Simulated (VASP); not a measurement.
# BAs (F-43m) in VASP: notebook

The runs below take BAs through single point, relaxation of cell and atoms, with LDA.

Program: VASP 6.6.1. These are calculated values, not measurements. Logs are shortened: lines on timing, memory, paths and dates and some standing lists are left out, and cuts for length are marked.

## 1. The cell of the first run

It takes space group F-43m (No. 216, cubic). The conventional cell has a = 4.682 Å, b = 4.682 Å, c = 4.682 Å, α = 90.00°, β = 90.00°, γ = 90.00°. B (site symmetry -43m) has 4 As at 2.03 Å within 2.7 Å. Within 2.7 Å of As (site symmetry -43m) lie 4 B at 2.03 Å.

## 2. Single point, LDA

Contents of INCAR:

```
ALGO = Normal
EDIFF = 1E-6
ENCUT = 500
GGA_COMPAT = False
ISIF = 2
ISMEAR = 0
LASPH = True
LCHARG = False
LREAL = False
LWAVE = False
NBANDS = 11
NELM = 120
PREC = Accurate
SIGMA = 0.01
```

Contents of KPOINTS:

```
k-points
0
Gamma
  10 10 10
```

Contents of POSCAR:

```
BAs
1.0
    0.0000000000      2.3410826661      2.3410826661
    2.3410826661      0.0000000000      2.3410826661
    2.3410826661      2.3410826661      0.0000000000
B As
1 1
Direct
    0.0000000000      0.0000000000      0.0000000000
    0.7500000000      0.7500000000      0.7500000000
```

Potentials or basis: VASP PAW LDA potentials, release 64 (B, As).

The run is started by

```
cat potpaw_LDA.64/B/POTCAR potpaw_LDA.64/As/POTCAR > POTCAR
mpirun -np 1 vasp_std > vasp.out
```

OUTCAR:

```text
EDIFF = 1E-6
   ENCUT = 500
   ISIF = 2
   ISMEAR = 0
   LASPH = True
   LREAL = False
   NELM = 120
   PREC = Accurate

 ion  position               nearest neighbor table
   1  0.000  0.000  0.000-   2 2.03   2 2.03   2 2.03   2 2.03
   2  0.750  0.750  0.750-   1 2.03   1 2.03   1 2.03   1 2.03

  LATTYP: Found a face centered cubic cell.
 ALAT       =     4.6821653322

  Lattice vectors:

 A1 = (   0.0000000000,   2.3410826661,   2.3410826661)
 A2 = (   2.3410826661,   0.0000000000,   2.3410826661)
 A3 = (   2.3410826661,   2.3410826661,   0.0000000000)

Analysis of symmetry for initial positions (statically):
=====================================================================
 Subroutine PRICEL returns:
 Original cell was already a primitive cell.

 Routine SETGRP: Setting up the symmetry group for a
 face centered cubic supercell.

 Subroutine GETGRP returns: Found 24 space group operations
 (whereof 24 operations were pure point group operations)
 out of a pool of 48 trial point group operations.

The static configuration has the point symmetry T_d .

Analysis of symmetry for dynamics (positions and initial velocities):
=====================================================================
 Subroutine PRICEL returns:
 Original cell was already a primitive cell.

 Routine SETGRP: Setting up the symmetry group for a
 face centered cubic supercell.

 Subroutine GETGRP returns: Found 24 space group operations
 (whereof 24 operations were pure point group operations)
 out of a pool of 48 trial point group operations.

The dynamic configuration has the point symmetry T_d .

 Subroutine INISYM returns: Found 24 space group operations
 (whereof 24 operations are pure point group operations),
 and found     1 'primitive' translations

----------------------------------------------------------------------------------------

                                     Primitive cell

  volume of cell :      25.6614

  direct lattice vectors                    reciprocal lattice vectors
     0.000000000  2.341082666  2.341082666    -0.213576397  0.213576397  0.213576397
     2.341082666  0.000000000  2.341082666     0.213576397 -0.213576397  0.213576397
     2.341082666  2.341082666  0.000000000     0.213576397  0.213576397 -0.213576397

  length of vectors
     3.310790857  3.310790857  3.310790857     0.369925170  0.369925170  0.369925170

  position of ions in fractional coordinates (direct lattice)
     0.000000000  0.000000000  0.000000000
     0.750000000  0.750000000  0.750000000

  ion indices of the primitive-cell ions
   primitive index   ion index
                 1           1
                 2           2

----------------------------------------------------------------------------------------

 KPOINTS: k-points

Automatic generation of k-mesh.
 Grid dimensions read from file:
 generate k-points for:   10   10   10

 Generating k-lattice:

  Cartesian coordinates                     Fractional coordinates (reciprocal lattice)
    -0.021357640  0.021357640  0.021357640     0.100000000  0.000000000  0.000000000
     0.021357640 -0.021357640  0.021357640     0.000000000  0.100000000  0.000000000
     0.021357640  0.021357640 -0.021357640     0.000000000  0.000000000  0.100000000

  Length of vectors
     0.036992517  0.036992517  0.036992517

  Shift w.r.t. Gamma in fractional coordinates (k-lattice)
     0.000000000  0.000000000  0.000000000

 Subroutine IBZKPT returns following result:
 ===========================================

 Found     47 irreducible k-points:

 Following reciprocal coordinates:
            Coordinates               Weight
  0.000000  0.000000  0.000000      1.000000
  0.100000  0.000000  0.000000      8.000000
  0.200000  0.000000  0.000000      8.000000
  0.300000  0.000000  0.000000      8.000000
  0.400000  0.000000  0.000000      8.000000
  0.500000  0.000000  0.000000      4.000000
[... 16 lines left out ...]
  0.300000  0.300000  0.000000      6.000000
  0.400000  0.300000  0.000000     24.000000
 [... further k-points ...]
   k-points           NKPTS =     47   k-points in BZ     NKDIM =     47   number of bands    NBANDS=     11
   number of dos      NEDOS =    301   number of ions     NIONS =      2
   total plane-waves  NPLWV =  13824
   dimension x,y,z NGX =    24 NGY =   24 NGZ =   24
   dimension x,y,z NGXF=    48 NGYF=   48 NGZF=   48
   ions per type =               1   1
   NGX,Y,Z   is equivalent  to a cutoff of  12.05, 12.05, 12.05 a.u.
   NGXF,Y,Z  is equivalent  to a cutoff of  24.10, 24.10, 24.10 a.u.
 SYSTEM =  unknown system
   PREC   = accura    normal or accurate (medium, high low for compatibility)
   ISTART =      0    job   : 0-new  1-cont  2-samecut
   ICHARG =      2    charge: 1-file 2-atom 10-const
   ISPIN  =      1    spin polarized calculation?
   LNONCOLLINEAR =      F non collinear calculations
   LSORBIT =      F    spin-orbit coupling
   LASPH  =      T    aspherical Exc in radial PAW
   ENCUT  =  500.0 eV  36.75 Ry    6.06 a.u.   6.04  6.04  6.04*2*pi/ulx,y,z
   NELM   =    120;   NELMIN=  2; NELMDL= -5     # of ELM steps
   EDIFF  = 0.1E-05   stopping-criterion for ELM
   LREAL  =      F    real-space projection
[... 7 lines left out ...]
   TEBEG  =    0.0;   TEEND  =   0.0 temperature during run
   PSTRESS=    0.0 pullay stress
   NELECT =       8.0000    total number of electrons
   NUPDOWN=      -1.0000    fix difference up-down
   EMIN   =  10.00;   EMAX   =-10.00  energy-range for DOS
   EFERMI =   0.00;   METHOD = LEGACY
   ISMEAR =     0;   SIGMA  =   0.01  broadening in eV -4-tet -1-fermi 0-gaus
   EFERMI_NEDOS =   21; number of points for ismear=-14 and -15
   IALGO  =     38    algorithm
   IMIX   =      4    mixing-type and parameters
     AMIX     =   0.40;   BMIX     =  1.00
     AMIX_MAG =   1.60;   BMIX_MAG =  1.00
  volume/ion in A,a.u.               =      12.83        86.59
  Fermi-wavevector in a.u.,A,eV,Ry     =   1.110056  2.097701 16.765419  1.232224
  Thomas-Fermi vector in A             =   2.246603
   LORBIT       =      0    0 simple, 1 ext, 2 COOP (PROOUT), +10 PAW based schemes
   GGA     = CA    functional components
   LHFCALC =     F    Hartree Fock is set to
   AEXX    =    0.0000 exact exchange contribution
   IVDW    =     0    specifies the selected vdW correction
   LEPSILON=     F    determine dielectric tensor
   LRPA    =     F    only Hartree local field effects (RPA)
 non-spin polarized calculation
 Gauss-broadening in eV      SIGMA  =   0.01
  energy-cutoff  :      500.00
  volume of cell :       25.66
 maximum number of plane-waves:       666
   NGX = 13   NGY = 13   NGZ = 13

 number of electron       8.0000001 magnetization

 Free energy of the ion-electron system (eV)
  ---------------------------------------------------
  ext. energy  EPLUGINS =         0.00000000
  ---------------------------------------------------
  free energy    TOTEN  =       -12.90749675 eV

  energy without entropy =      -12.90749675  energy(sigma->0) =      -12.90749675

 E-fermi :   6.9197     XC(G=0): -11.0363

 val. band max:        6.8532991361   @ k =   0.0000   0.0000   0.0000
 cond. band min:       7.9207967158   @ k =   0.4000   0.4000   0.0000
 fundamental gap:      1.0674975798
 Fermi energy:         6.9197294354

 k-point     1 :       0.0000    0.0000    0.0000
  band No.  band energies     occupation
      1      -9.0828      2.00000
      2       6.8533      2.00000
      3       6.8533      2.00000
      4       6.8533      2.00000
      5      10.1827      0.00000
      6      10.1827      0.00000
      7      10.1827      0.00000
      8      12.3269      0.00000
      9      16.5220      0.00000
     10      20.1406      0.00000
     11      20.1406      0.00000

 k-point     2 :       0.1000    0.0000    0.0000
  band No.  band energies     occupation
      1      -8.9099      2.00000
      2       5.4255      2.00000
      3       6.5305      2.00000
      4       6.5305      2.00000
      5      10.4363      0.00000
      6      10.6048      0.00000
      7      10.6048      0.00000
      8      13.0630      0.00000
      9      17.2118      0.00000
     10      18.9314      0.00000
     11      18.9314      0.00000

 k-point     3 :       0.2000    0.0000    0.0000
  band No.  band energies     occupation
      1      -8.3990      2.00000
      2       2.9674      2.00000
      3       5.9222      2.00000
      4       5.9222      2.00000
      5      10.3365      0.00000
      6      11.3506      0.00000
      7      11.3506      0.00000
      8      14.4752      0.00000
      9      18.1687      0.00000
     10      18.1687      0.00000
     11      18.2389      0.00000

 k-point     4 :       0.3000    0.0000    0.0000
  band No.  band energies     occupation
      1      -7.5843      2.00000
      2       0.5655      2.00000
      3       5.3885      2.00000
      4       5.3885      2.00000
      5      10.1183      0.00000
      6      11.7373      0.00000
      7      11.7373      0.00000
      8      15.4932      0.00000
      9      18.4125      0.00000
     10      18.6622      0.00000
     11      18.6622      0.00000
[... 239 lines left out ...]
 k-point    22 :      -0.2000    0.2000    0.0000
  band No.  band energies     occupation
      1      -7.3065      2.00000
      2       1.2488      2.00000
      3       2.5259      2.00000
      4       5.4888      2.00000
      5      10.9736      0.00000
      6      12.1012      0.00000
      7      13.0495      0.00000
      8      14.1044      0.00000
      9      16.8239      0.00000
     10      19.7022      0.00000
     11      21.5405      0.00000

 k-point    23 :       0.3000    0.3000    0.0000
  band No.  band energies     occupation
      1      -7.0615      2.00000
      2       1.6064      2.00000
      3       3.4612      2.00000
      4       3.4612      2.00000
      5       8.1651      0.00000
      6      10.4756      0.00000
      7      15.6192      0.00000
      8      15.6192      0.00000
      9      18.3105      0.00000
     10      22.3600      0.00000
     11      22.4345      0.00000

 k-point    24 :       0.4000    0.3000    0.0000
  band No.  band energies     occupation
      1      -6.2877      2.00000
      2       0.2895      2.00000
      3       2.6241      2.00000
      4       3.1487      2.00000
      5       8.4732      0.00000
      6      10.2060      0.00000
      7      16.0520      0.00000
      8      16.2434      0.00000
      9      19.2821      0.00000
     10      23.1639      0.00000
     11      23.2895      0.00000

 [... further k-points ...]
[... 5 lines left out ...]
  --------------------------------------------------------------------------------------
  -------------------------------------------------------------------------------------
  Total        0.9785663      0.9785663      0.9785663      0.0000000      0.0000000     -0.0000000
  in kB       61.0971026     61.0971026     61.0971026      0.0000000      0.0000000     -0.0000000
  external PRESSURE =      61.0971026 kB  Pullay stress =       0.0000000 kB

 VOLUME and BASIS-vectors are now :
 -----------------------------------------------------------------------------
  energy-cutoff  :      500.00
  volume of cell :       25.66
      direct lattice vectors                 reciprocal lattice vectors
     0.000000000  2.341082666  2.341082666    -0.213576397  0.213576397  0.213576397
     2.341082666  0.000000000  2.341082666     0.213576397 -0.213576397  0.213576397
     2.341082666  2.341082666  0.000000000     0.213576397  0.213576397 -0.213576397

 POSITION                                       TOTAL-FORCE (eV/Angst)
 -----------------------------------------------------------------------------------
      0.00000      0.00000      0.00000         0.000000      0.000000     -0.000000
      3.51162      3.51162      3.51162        -0.000000     -0.000000      0.000000
 -----------------------------------------------------------------------------------
    total drift:                               -0.000000     -0.000000     -0.000000

  FREE ENERGIE OF THE ION-ELECTRON SYSTEM (eV)
  ---------------------------------------------------
  free  energy   TOTEN  =       -12.9074967517 eV

  energy  without entropy=      -12.9074967517  energy(sigma->0) =      -12.90749675
```

It took 5.9 s on 1 thread of Intel Xeon 8481C, shared host; peak memory 0.13 GiB.

Results:

```
Free energy            : -12.9075 eV
Pressure               : 6.1 GPa
Band gap on the k mesh : 1.07 eV (least direct gap 3.33 eV)
```

Levels at points of the mesh, in eV from the valence-band top:
```tsv
k point	band 1	band 2	band 3	band 4	band 5	band 6	band 7	band 8
(0.00, 0.00, 0.00)	-15.94	0.00	0.00	0.00	3.33	3.33	3.33	5.47
(0.50, 0.00, 0.00)	-12.86	-9.21	-1.92	-1.92	3.06	4.82	4.82	8.81
(0.50, 0.50, 0.00)	-11.48	-8.77	-4.33	-4.33	1.29	1.34	11.82	11.82
```

Caveat: the cell stands under pressure. A k mesh can miss the band edges.

## 3. Relaxation of cell and atoms, LDA, target pressure 25 GPa, at which the enthalpy is minimised

This run uses another cell than the first one, of 13.25 Å³/atom.

Contents of INCAR:

```
  PREC = Accurate
  ENCUT = 500
  EDIFF = 1E-7
  ISMEAR = 0
  SIGMA = 0.01
  LREAL = F
  LASPH = T
  NELM = 120
  ALGO = Normal
  ISIF = 3
  LWAVE = F
  LCHARG = F
  GGA = CA
  IBRION = 2
  NSW = 80
  EDIFFG = -0.001
  PSTRESS = 250.0
  GGA_COMPAT = F
  NELMIN = 4
```

Contents of KPOINTS:

```
regular mesh
0
Gamma
  10 10 10
```

Contents of POSCAR:

```
BAs
1.0
    0.0000000000      2.3660397161      2.3660397161
    2.3660397161      0.0000000000      2.3660397161
    2.3660397161      2.3660397161      0.0000000000
B As
1 1
Direct
    0.0000000000      0.0000000000      0.0000000000
    0.7500000000      0.7500000000      0.7500000000
```

Potentials or basis: VASP PAW LDA potentials, release 64 (B, As).

The run is started by

```
cat potpaw_LDA.64/B/POTCAR potpaw_LDA.64/As/POTCAR > POTCAR
mpirun -np 1 vasp_std > vasp.out
```

OUTCAR:

```text
PREC = Accurate
   ENCUT = 500
   EDIFF = 1E-7
   ISMEAR = 0
   LREAL = F
   LASPH = T
   NELM = 120
   ISIF = 3
   GGA = CA
   IBRION = 2
   NSW = 80
   EDIFFG = -0.001
   PSTRESS = 250.0
   NELMIN = 4

 ion  position               nearest neighbor table
   1  0.000  0.000  0.000-   2 2.05   2 2.05   2 2.05   2 2.05
   2  0.750  0.750  0.750-   1 2.05   1 2.05   1 2.05   1 2.05

  LATTYP: Found a face centered cubic cell.
 ALAT       =     4.7320794322

  Lattice vectors:

 A1 = (   0.0000000000,   2.3660397161,   2.3660397161)
 A2 = (   2.3660397161,   0.0000000000,   2.3660397161)
 A3 = (   2.3660397161,   2.3660397161,   0.0000000000)

Analysis of symmetry for initial positions (statically):
=====================================================================
 Subroutine PRICEL returns:
 Original cell was already a primitive cell.

 Routine SETGRP: Setting up the symmetry group for a
 face centered cubic supercell.

 Subroutine GETGRP returns: Found 24 space group operations
 (whereof 24 operations were pure point group operations)
 out of a pool of 48 trial point group operations.

The static configuration has the point symmetry T_d .

Analysis of symmetry for dynamics (positions and initial velocities):
=====================================================================
 Subroutine PRICEL returns:
 Original cell was already a primitive cell.
[... 163 lines left out ...]
  --------------------------------------------------------------------------------------
  -------------------------------------------------------------------------------------
  Total        0.1605668      0.1605668      0.1605668      0.0000000      0.0000000      0.0000000
  in kB        9.7111411      9.7111411      9.7111411      0.0000000      0.0000000      0.0000000
  external PRESSURE =    -240.2888589 kB  Pullay stress =     250.0000000 kB
[... 25 lines left out ...]
--------------------------------------- Ionic step        2  -------------------------------------------

 number of electron       8.0000001 magnetization

 E-fermi :  10.5813     XC(G=0): -12.2202

 val. band max:       10.4444736602   @ k =   0.0000   0.0000   0.0000
 cond. band min:      11.2556785468   @ k =   0.4000   0.4000   0.0000
 fundamental gap:      0.8112048866
 Fermi energy:        10.5813121975

 k-point     1 :       0.0000    0.0000    0.0000
  band No.  band energies     occupation
      1      -8.3796      2.00000
      2      10.4445      2.00000
      3      10.4445      2.00000
      4      10.4445      2.00000
      5      14.2470      0.00000
      6      14.2470      0.00000
      7      14.2470      0.00000
      8      19.4341      0.00000
[... 442 lines left out ...]
--------------------------------------- Ionic step        7  -------------------------------------------

 number of electron       8.0000000 magnetization

 Free energy of the ion-electron system (eV)
  ---------------------------------------------------
  ext. energy  EPLUGINS =         0.00000000
  ---------------------------------------------------
  free energy    TOTEN  =       -12.69847414 eV

  energy without entropy =      -12.69847414  energy(sigma->0) =      -12.69847414

 E-fermi :   8.1068     XC(G=0): -11.4295

 val. band max:        7.9870769737   @ k =   0.0000   0.0000   0.0000
 cond. band min:       8.9671330491   @ k =   0.4000   0.4000   0.0000
 fundamental gap:      0.9800560754
 Fermi energy:         8.1067963485

 k-point     1 :       0.0000    0.0000    0.0000
  band No.  band energies     occupation
      1      -8.8617      2.00000
      2       7.9871      2.00000
      3       7.9871      2.00000
      4       7.9871      2.00000
      5      11.4530      0.00000
      6      11.4530      0.00000
      7      11.4530      0.00000
      8      14.6898      0.00000
[... 286 lines left out ...]
  energy  without entropy=      -12.6984741378  energy(sigma->0) =      -12.69847414

  enthalpy is  TOTEN    =        -9.0460169416 eV   P V=        3.6524571962

 reached required accuracy - stopping structural energy minimisation
```

OSZICAR:

```text
N       E                     dE             d eps       ncg     rms          rms(c)
DAV:   1     0.121037057493E+02    0.12104E+02   -0.39368E+03   768   0.862E+02
DAV:   2    -0.133948805865E+02   -0.25499E+02   -0.24378E+02  1192   0.109E+02
DAV:   3    -0.137094587750E+02   -0.31458E+00   -0.31458E+00   840   0.168E+01
DAV:   4    -0.137099155809E+02   -0.45681E-03   -0.45681E-03  1120   0.700E-01
[... 55 lines left out ...]
DAV:   1    -0.126985117959E+02    0.71845E-02   -0.11380E-03   872   0.270E-01    0.363E-02
DAV:   2    -0.126984839860E+02    0.27810E-04   -0.39112E-05   768   0.402E-02    0.175E-02
DAV:   3    -0.126984746407E+02    0.93453E-05   -0.20735E-05   864   0.257E-02    0.637E-03
DAV:   4    -0.126984742041E+02    0.43660E-06   -0.67981E-07   920   0.581E-03    0.364E-03
DAV:   5    -0.126984741378E+02    0.66333E-07   -0.72124E-08   400   0.191E-03
   7 F= -.90460169E+01 E0= -.90460169E+01  d E =-.439463E-04
```

CONTCAR:

```text
BAs
   1.00000000000000
     0.0000000000000000    2.2704323755434035    2.2704323755434035
     2.2704323755434035   -0.0000000000000000    2.2704323755434035
     2.2704323755434035    2.2704323755434035    0.0000000000000000
  B               As
     1     1
Direct
     0.0000000000000000    0.0000000000000000    0.0000000000000000
     0.7500000000000000    0.7500000000000000    0.7500000000000000

  0.00000000E+00  0.00000000E+00  0.00000000E+00
  0.00000000E+00  0.00000000E+00  0.00000000E+00
```

Run time: 20 s. Hardware: 1 thread of Intel Xeon (Emerald Rapids), shared host; peak memory 0.14 GiB.

What came out:

```yaml
Free_energy: -12.6985 eV
Relaxed_volume: 11.70 Å³/atom
Relaxed_cell: a = 3.211 Å, b = 3.211 Å, c = 3.211 Å, α = 60.00°, β = 60.00°, γ = 60.00°
Space_group_after_relaxing_to_0.1_Å: F-43m (No. 216)
Energy_change_on_relaxing_the_run_minimises_the_enthalpy: +113.6 meV/atom
Ionic_steps: 7
Pressure_after_relaxing: 25.0 GPa
Band_gap_on_the_k_mesh: 0.98 eV (least direct gap 3.47 eV)
```

The path:
```tsv
step	energy change (eV)	largest force (eV/Å)	pressure (GPa)	volume (Å³)
1	0.0000	0.0000	0.97	26.49
2	1.4427	0.0000	84.37	19.58
3	0.2061	0.0000	23.58	23.55
4	0.2238	0.0000	24.77	23.43
5	0.2330	0.0000	25.38	23.37
6	0.2200	0.0000	24.52	23.45
7	0.2272	0.0000	25.00	23.41
```

Final structure:
```xyz
2
Lattice="0.0000 2.2704 2.2704 2.2704 0.0000 2.2704 2.2704 2.2704 0.0000" Properties=species:S:1:pos:R:3 pbc="T T T"
B     0.0000    0.0000    0.0000
As    3.4056    3.4056    3.4056
```

Caveat: the cell is relaxed towards a set pressure, so the run minimises the enthalpy, not the energy. A k mesh can miss the band edges.
